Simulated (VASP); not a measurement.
Input of a VASP 6.6.1 run:

POSCAR

```
Fe3Co
1.0
    4.0235794450      0.0000000000      0.0000000000
    0.0000000000      4.0235794450      0.0000000000
    0.0000000000      0.0000000000      2.8277051700
Fe Co
3 1
Direct
    0.5000000000      0.5000000000      0.0000000000
    0.5000000000      0.0000000000      0.5000000000
    0.0000000000      0.5000000000      0.5000000000
    0.0000000000      0.0000000000      0.0000000000
```

File INCAR.step1:

```
ALGO = Normal
EDIFF = 1E-4
ENCUT = 520
GGA = PE
ISMEAR = 0
ISPIN = 2
LASPH = T
LCHARG = F
LMAXMIX = 4
LREAL = F
LWAVE = T
MAGMOM = 2.96 3.16 3.16 2.11
NBANDS = 28
NELM = 150
PREC = Accurate
SIGMA = 0.2
```

INCAR.step2

```
ALGO = Normal
EDIFF = 1E-7
ENCUT = 520
ISIF = 2
ISMEAR = 0
ISPIN = 2
ISTART = 1
LASPH = T
LCHARG = F
LMAXMIX = 4
LMIXTAU = T
LORBIT = 11
LREAL = F
LWAVE = F
MAGMOM = 2.96 3.16 3.16 2.11
METAGGA = R2SCAN
NBANDS = 28
NELM = 150
PREC = Accurate
SIGMA = 0.2
```

The input KPOINTS:

```
k-points
0
Gamma
  5 5 7
```

Potentials or basis: VASP PAW PBE potentials, release 64 (Fe, Co).

Run with:

```bash
$ cat potpaw_PBE.64/Fe/POTCAR potpaw_PBE.64/Co/POTCAR > POTCAR
$ cp INCAR.step1 INCAR
$ mpirun -np 1 vasp_std > vasp.out
$ cp INCAR.step2 INCAR
$ mpirun -np 1 vasp_std > vasp.out
```

Question: Predict the pressure.

Answer: 0.1 GPa.

Question: Predict the site moments.

Answer: Fe +2.61, +2.80 (each value once); Co +1.81 μB.

Question: Predict the net moment.

Answer: 9.77 μB per cell.

Stress tensor (GPa, compression positive):
```
 0.20  0.00  0.00
 0.00  0.20  0.00
 0.00  0.00 -0.14
```

Caveat: the PAW data sets were made with another functional, which shifts forces and pressure a little.

The r2SCAN single point behind this (4 atoms in its input) needed 7.2 min on one MPI rank of Intel Xeon 8259CL. The host was shared, so the time is rough.
